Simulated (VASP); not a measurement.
Al16SiH4, 21 atoms in the cell. The cell holds a slab with vacuum, 21 atoms: a = 5.728 Å, b = 5.728 Å, c = 19.015 Å, α = 90.00°, β = 90.00°, γ = 60.00°. 

```yaml
Program: VASP 6.6.1
Task: single point
Functional: LDA
Potentials_or_basis: VASP PAW LDA potentials, release 64 (Al, Si, H)
Cutoff: 400 eV
k_mesh: 3 × 3 × 1
Occupations: fermi-dirac, width 0.1 eV
Spin: no spin polarisation
Dipole_correction: no
Further_INCAR_settings: ALGO = Normal; EDIFF = 1e-06; NBANDS = 44; NELMDL = -8
```

Potentials or basis: VASP PAW LDA potentials, release 64 (Al, Si, H).

Launch:

```console
$ cat potpaw_LDA.64/Al/POTCAR potpaw_LDA.64/Si/POTCAR potpaw_LDA.64/H/POTCAR > POTCAR
$ mpirun -np 1 vasp_std > vasp.out
```

Hardware: 1 thread of Intel Xeon 8481C, on a shared host.

Question: Estimate the wall time of this run.

Answer: Run time: 5.1 min on 1 thread of Intel Xeon 8481C, with other jobs on the host, peak memory 0.38 GiB. Counts: scf iterations 23, k points 5.
